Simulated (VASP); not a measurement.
# KAl (Pm-3m) in VASP: further runs

Runs on KAl. Level: PBE. Tasks: single point, relaxation of cell and atoms.

Everything below comes from runs of VASP 6.6.1. Logs are shortened: lines on timing, memory, paths and dates and some standing lists are left out, and cuts for length are marked.

## 1. The cell of the first run

The structure is cubic, space group Pm-3m (No. 221). The conventional cell has a = 3.716 Å, b = 3.716 Å, c = 3.716 Å, α = 90.00°, β = 90.00°, γ = 90.00°. K (site symmetry m-3m) has 8 Al at 3.22 Å and 6 K at 3.72 Å within 4.2 Å. Al (site symmetry m-3m) has 8 K at 3.22 Å and 6 Al at 3.72 Å within 4.2 Å.

The cell was generated, and may not be a known phase.

## 2. Single point, PBE

INCAR reads:

```
SYSTEM = KAl
PREC = Accurate
ENCUT = 520
EDIFF = 1E-6
ISMEAR = 0
SIGMA = 0.1
LREAL = .FALSE.
LASPH = .TRUE.
NELM = 80
ALGO = Fast
ISIF = 2
LWAVE = .FALSE.
LCHARG = .FALSE.
GGA = PE
NBANDS = 13
```

KPOINTS reads:

```
regular mesh
0
G
  6 6 6
  0 0 0
```

POSCAR reads:

```
KAl
1.0
    3.7159064500      0.0000000000      0.0000000000
    0.0000000000      3.7159064500      0.0000000000
    0.0000000000      0.0000000000      3.7159064500
K Al
1 1
Direct
    0.5000000000      0.5000000000      0.5000000000
    0.0000000000      0.0000000000      0.0000000000
```

Potentials or basis: VASP PAW PBE potentials, release 64 (K_sv, Al).

Run with:

```bash
$ cat potpaw_PBE.64/K_sv/POTCAR potpaw_PBE.64/Al/POTCAR > POTCAR
$ mpirun -np 1 vasp_std > vasp.out
```

OUTCAR:

```text
SYSTEM = KAl
   PREC = Accurate
   ENCUT = 520
   EDIFF = 1E-6
   ISMEAR = 0
   LREAL = .FALSE.
   LASPH = .TRUE.
   NELM = 80
   ISIF = 2
   GGA = PE

 ion  position               nearest neighbor table
   1  0.500  0.500  0.500-   2 3.22   2 3.22   2 3.22   2 3.22   2 3.22   2 3.22   2 3.22   2 3.22

   2  0.000  0.000  0.000-   1 3.22   1 3.22   1 3.22   1 3.22   1 3.22   1 3.22   1 3.22   1 3.22

  LATTYP: Found a simple cubic cell.
 ALAT       =     3.7159064500

  Lattice vectors:

 A1 = (   3.7159064500,   0.0000000000,   0.0000000000)
 A2 = (   0.0000000000,   3.7159064500,   0.0000000000)
 A3 = (   0.0000000000,   0.0000000000,   3.7159064500)

Analysis of symmetry for initial positions (statically):
=====================================================================
 Subroutine PRICEL returns:
 Original cell was already a primitive cell.

 Routine SETGRP: Setting up the symmetry group for a
 simple cubic supercell.

 Subroutine GETGRP returns: Found 48 space group operations
 (whereof 48 operations were pure point group operations)
 out of a pool of 48 trial point group operations.

The static configuration has the point symmetry O_h .

Analysis of symmetry for dynamics (positions and initial velocities):
=====================================================================
 Subroutine PRICEL returns:
 Original cell was already a primitive cell.

 Routine SETGRP: Setting up the symmetry group for a
 simple cubic supercell.

 Subroutine GETGRP returns: Found 48 space group operations
 (whereof 48 operations were pure point group operations)
 out of a pool of 48 trial point group operations.

The dynamic configuration has the point symmetry O_h .

 Subroutine INISYM returns: Found 48 space group operations
 (whereof 48 operations are pure point group operations),
 and found     1 'primitive' translations

----------------------------------------------------------------------------------------

                                     Primitive cell

  volume of cell :      51.3091

  direct lattice vectors                    reciprocal lattice vectors
     3.715906450  0.000000000  0.000000000     0.269113341  0.000000000  0.000000000
     0.000000000  3.715906450  0.000000000     0.000000000  0.269113341  0.000000000
     0.000000000  0.000000000  3.715906450     0.000000000  0.000000000  0.269113341

  length of vectors
     3.715906450  3.715906450  3.715906450     0.269113341  0.269113341  0.269113341

  position of ions in fractional coordinates (direct lattice)
     0.500000000  0.500000000  0.500000000
     0.000000000  0.000000000  0.000000000

  ion indices of the primitive-cell ions
   primitive index   ion index
                 1           1
                 2           2

----------------------------------------------------------------------------------------

 KPOINTS: regular mesh

Automatic generation of k-mesh.
 Grid dimensions read from file:
 generate k-points for:    6    6    6

 Generating k-lattice:

  Cartesian coordinates                     Fractional coordinates (reciprocal lattice)
     0.044852224  0.000000000  0.000000000     0.166666667  0.000000000  0.000000000
     0.000000000  0.044852224  0.000000000     0.000000000  0.166666667  0.000000000
     0.000000000  0.000000000  0.044852224     0.000000000  0.000000000  0.166666667

  Length of vectors
     0.044852224  0.044852224  0.044852224

  Shift w.r.t. Gamma in fractional coordinates (k-lattice)
     0.000000000  0.000000000  0.000000000

 Subroutine IBZKPT returns following result:
 ===========================================

 Found     20 irreducible k-points:

 Following reciprocal coordinates:
            Coordinates               Weight
  0.000000  0.000000  0.000000      1.000000
  0.166667  0.000000  0.000000      6.000000
  0.333333  0.000000  0.000000      6.000000
  0.500000  0.000000  0.000000      3.000000
  0.166667  0.166667  0.000000     12.000000
  0.333333  0.166667  0.000000     24.000000
[... 12 lines left out ...]
  0.500000  0.500000  0.333333      6.000000
  0.500000  0.500000  0.500000      1.000000
   k-points           NKPTS =     20   k-points in BZ     NKDIM =     20   number of bands    NBANDS=     13
   number of dos      NEDOS =    301   number of ions     NIONS =      2
   total plane-waves  NPLWV =  21952
   dimension x,y,z NGX =    28 NGY =   28 NGZ =   28
   dimension x,y,z NGXF=    56 NGYF=   56 NGZF=   56
   ions per type =               1   1
   NGX,Y,Z   is equivalent  to a cutoff of  12.53, 12.53, 12.53 a.u.
   NGXF,Y,Z  is equivalent  to a cutoff of  25.05, 25.05, 25.05 a.u.
 SYSTEM =  KAl
   PREC   = accura    normal or accurate (medium, high low for compatibility)
   ISTART =      0    job   : 0-new  1-cont  2-samecut
   ICHARG =      2    charge: 1-file 2-atom 10-const
   ISPIN  =      1    spin polarized calculation?
   LNONCOLLINEAR =      F non collinear calculations
   LSORBIT =      F    spin-orbit coupling
   LASPH  =      T    aspherical Exc in radial PAW
   ENCUT  =  520.0 eV  38.22 Ry    6.18 a.u.   6.91  6.91  6.91*2*pi/ulx,y,z
   NELM   =     80;   NELMIN=  2; NELMDL= -5     # of ELM steps
   EDIFF  = 0.1E-05   stopping-criterion for ELM
   LREAL  =      F    real-space projection
   EDIFFG = 0.1E-04   stopping-criterion for IOM
   NSW    =      0    number of steps for IOM
   IBRION =     -1    ionic relax: 0-MD 1-quasi-New 2-CG
   NFREE  =      0    steps in history (QN), initial steepest desc. (CG)
   ISIF   =      2    stress and relaxation
   ISYM   =      2    0-nonsym 1-usesym 2-fastsym
   POTIM  = 0.5000    time-step for ionic-motion
   TEBEG  =    0.0;   TEEND  =   0.0 temperature during run
   PSTRESS=    0.0 pullay stress
   NELECT =      12.0000    total number of electrons
   NUPDOWN=      -1.0000    fix difference up-down
   EMIN   =  10.00;   EMAX   =-10.00  energy-range for DOS
   EFERMI =   0.00;   METHOD = LEGACY
   ISMEAR =     0;   SIGMA  =   0.10  broadening in eV -4-tet -1-fermi 0-gaus
   EFERMI_NEDOS =   21; number of points for ismear=-14 and -15
   IALGO  =     68    algorithm
   IMIX   =      4    mixing-type and parameters
     AMIX     =   0.40;   BMIX     =  1.00
     AMIX_MAG =   1.60;   BMIX_MAG =  1.00
  volume/ion in A,a.u.               =      25.65       173.13
  Fermi-wavevector in a.u.,A,eV,Ry     =   1.008642  1.906057 13.842011  1.017359
  Thomas-Fermi vector in A             =   2.141522
   LORBIT       =      0    0 simple, 1 ext, 2 COOP (PROOUT), +10 PAW based schemes
   GGA     = PE    functional components
   LHFCALC =     F    Hartree Fock is set to
   AEXX    =    0.0000 exact exchange contribution
   IVDW    =     0    specifies the selected vdW correction
   LEPSILON=     F    determine dielectric tensor
   LRPA    =     F    only Hartree local field effects (RPA)
 non-spin polarized calculation
 RMM-DIIS sequential band-by-band and
 Gauss-broadening in eV      SIGMA  =   0.10
  energy-cutoff  :      520.00
  volume of cell :       51.31
 maximum number of plane-waves:      1409
 NGX is ok and might be reduce to    28

 number of electron      11.9999998 magnetization

 Free energy of the ion-electron system (eV)
  ---------------------------------------------------
  ext. energy  EPLUGINS =         0.00000000
  ---------------------------------------------------
  free energy    TOTEN  =        -3.27902089 eV

  energy without entropy =       -3.26874736  energy(sigma->0) =       -3.27388413

 E-fermi :   3.0092     XC(G=0):  -8.7971

 val. band max:        2.9780174921   @ k =   0.3333   0.3333   0.3333
 cond. band min:       3.1429846594   @ k =   0.3333   0.3333   0.1667
 fundamental gap:      0.1649671672
 Fermi energy:         3.0092333332

 k-point     1 :       0.0000    0.0000    0.0000
  band No.  band energies     occupation
      1     -27.2558      2.00000
      2     -10.6879      2.00000
      3     -10.6879      2.00000
      4     -10.6879      2.00000
      5      -3.2531      2.00000
      6       5.6420      0.00000
      7       5.6420      0.00000
      8       6.7774      0.00000
      9       6.7774      0.00000
     10       6.7774      0.00000
     11      10.9308      0.00000
     12      10.9308      0.00000
     13      10.9497      0.00000

 k-point     2 :       0.1667    0.0000    0.0000
  band No.  band energies     occupation
      1     -27.2477      2.00000
      2     -10.8129      2.00000
      3     -10.6766      2.00000
      4     -10.6766      2.00000
      5      -2.9011      2.00000
      6       4.1292      0.00000
      7       5.9131      0.00000
      8       6.6199      0.00000
      9       6.6199      0.00000
     10       7.8966      0.00000
     11      11.0507      0.00000
     12      11.0507      0.00000
     13      11.0877      0.00000

 k-point     3 :       0.3333    0.0000    0.0000
  band No.  band energies     occupation
      1     -27.2315      2.00000
      2     -11.0482      2.00000
      3     -10.6537      2.00000
      4     -10.6537      2.00000
      5      -1.9811      2.00000
      6       2.0935      2.00000
      7       6.3093      0.00000
      8       6.3093      0.00000
      9       6.6953      0.00000
     10       9.7656      0.00000
     11      10.2733      0.00000
     12      11.5006      0.00000
     13      11.5390      0.00000
[... 241 lines left out ...]
 k-point    19 :       0.5000    0.5000    0.3333
  band No.  band energies     occupation
      1     -27.1716      2.00000
      2     -10.9793      2.00000
      3     -10.9793      2.00000
      4     -10.8721      2.00000
      5       0.3908      2.00000
      6       2.4801      2.00000
      7       2.4801      2.00000
      8       3.9074      0.00000
      9       7.2973      0.00000
     10       8.2889      0.00000
     11       8.2889      0.00000
     12      13.0981      0.00000
     13      13.2300      0.00000

 k-point    20 :       0.5000    0.5000    0.5000
  band No.  band energies     occupation
      1     -27.1644      2.00000
      2     -10.9584      2.00000
      3     -10.9584      2.00000
      4     -10.9584      2.00000
      5       1.4230      2.00000
      6       2.3467      2.00000
      7       2.3467      2.00000
      8       2.3467      2.00000
      9       8.2256      0.00000
     10       8.2256      0.00000
     11       8.2256      0.00000
     12      13.1421      0.00000
     13      13.1421      0.00000

------------------------ aborting loop because EDIFF is reached ----------------------------------------

  FORCE on cell =-STRESS in cart. coord.  units (eV):
  Direction    XX          YY          ZZ          XY          YZ          ZX
  --------------------------------------------------------------------------------------
  -------------------------------------------------------------------------------------
  Total        2.5188768      2.5188768      2.5188768     -0.0000000      0.0000000      0.0000000
  in kB       78.6544296     78.6544296     78.6544296     -0.0000000      0.0000000      0.0000000
  external PRESSURE =      78.6544296 kB  Pullay stress =       0.0000000 kB

 VOLUME and BASIS-vectors are now :
 -----------------------------------------------------------------------------
  energy-cutoff  :      520.00
  volume of cell :       51.31
      direct lattice vectors                 reciprocal lattice vectors
     3.715906450  0.000000000  0.000000000     0.269113341  0.000000000  0.000000000
     0.000000000  3.715906450  0.000000000     0.000000000  0.269113341  0.000000000
     0.000000000  0.000000000  3.715906450     0.000000000  0.000000000  0.269113341

 POSITION                                       TOTAL-FORCE (eV/Angst)
 -----------------------------------------------------------------------------------
      1.85795      1.85795      1.85795         0.000000      0.000000      0.000000
      0.00000      0.00000      0.00000         0.000000      0.000000      0.000000
 -----------------------------------------------------------------------------------
    total drift:                                0.000000      0.000000      0.000000

  FREE ENERGIE OF THE ION-ELECTRON SYSTEM (eV)
  ---------------------------------------------------
  free  energy   TOTEN  =        -3.2790208891 eV

  energy  without entropy=       -3.2687473627  energy(sigma->0) =       -3.27388413
```

Run time: 8.9 s. Hardware: 1 thread of Intel Xeon Platinum 8488C (Sapphire Rapids), shared host; peak memory 0.15 GiB.

Results:

```yaml
Free_energy: -3.2790 eV
Pressure: 7.9 GPa
Band_gap_on_the_k_mesh: zero (bands 6 and 7 overlap by 3.30 eV)
```

Levels at points of the mesh, in eV from the Fermi level:
```csv
k point,band 3,band 4,band 5,band 6,band 7,band 8,band 9,band 10
"(0.00, 0.00, 0.00)",-13.70,-13.70,-6.26,2.63,2.63,3.77,3.77,3.77
"(0.50, 0.00, 0.00)",-13.65,-13.65,-4.19,-2.12,3.15,3.15,4.51,5.94
"(0.50, 0.50, 0.00)",-14.05,-13.61,-3.75,-0.13,-0.13,2.42,5.32,5.64
"(0.50, 0.50, 0.50)",-13.97,-13.97,-1.59,-0.66,-0.66,-0.66,5.22,5.22
```

Caveat: the cell stands under pressure.

## 3. Single point, PBE

This run uses another cell than the first one, of 34.83 Å³/atom.

INCAR reads:

```
ALGO     = Normal         # electronic algorithm
EDIFF    = 1E-7           # SCF threshold, eV
ENCUT    = 520            # plane-wave cutoff, eV
GGA      = PE             # functional
ISIF     = 2              # what is computed and relaxed
ISMEAR   = 0              # smearing method
LASPH    = T              # aspherical terms in the spheres
LCHARG   = T              # write CHGCAR
LELF     = T              # ELF
LREAL    = F              # projectors in reciprocal space
LVHAR    = T            
LWAVE    = F              # write WAVECAR
NBANDS   = 13             # bands
NELM     = 100            # most SCF steps
PREC     = Accurate       # precision mode
SIGMA    = 0.1            # smearing width, eV
```

KPOINTS reads:

```
k-points
0
Gamma
  6 6 6
```

POSCAR reads:

```
KAl
1.0
    4.1147115314      0.0000000000      0.0000000000
    0.0000000000      4.1147115314      0.0000000000
    0.0000000000      0.0000000000      4.1147115314
K Al
1 1
Direct
    0.5000000000      0.5000000000      0.5000000000
    0.0000000000      0.0000000000      0.0000000000
```

Potentials or basis: VASP PAW PBE potentials, release 64 (K_sv, Al).

Run with:

```bash
$ cat potpaw_PBE.64/K_sv/POTCAR potpaw_PBE.64/Al/POTCAR > POTCAR
$ mpirun -np 1 vasp_std > vasp.out
```

It took 9.2 s on 1 thread of Intel Xeon Platinum 8488C (Sapphire Rapids), shared host; peak memory 0.18 GiB.

The run converged. Its results:

```yaml
Free_energy: -3.6488 eV
Pressure: 0.3 GPa
Band_gap_on_the_k_mesh: zero (bands 6 and 7 overlap by 3.01 eV)
```

Levels at points of the mesh, in eV from the Fermi level:
| k point | band 4 | band 5 | band 6 | band 7 | band 8 | band 9 |
| --- | --- | --- | --- | --- | --- | --- |
| (0.00, 0.00, 0.00) | -14.04 | -5.64 | 2.67 | 2.67 | 2.67 | 2.87 |
| (0.50, 0.00, 0.00) | -14.02 | -4.34 | -1.76 | 2.58 | 2.58 | 4.44 |
| (0.50, 0.50, 0.00) | -14.01 | -3.76 | -0.35 | -0.35 | 2.17 | 3.86 |
| (0.50, 0.50, 0.50) | -14.15 | -2.55 | -0.32 | -0.32 | -0.32 | 4.12 |

(Part 1 of 2 ends here.)

The gap in the log of VASP goes by the Fermi energy; the results here count the filled bands.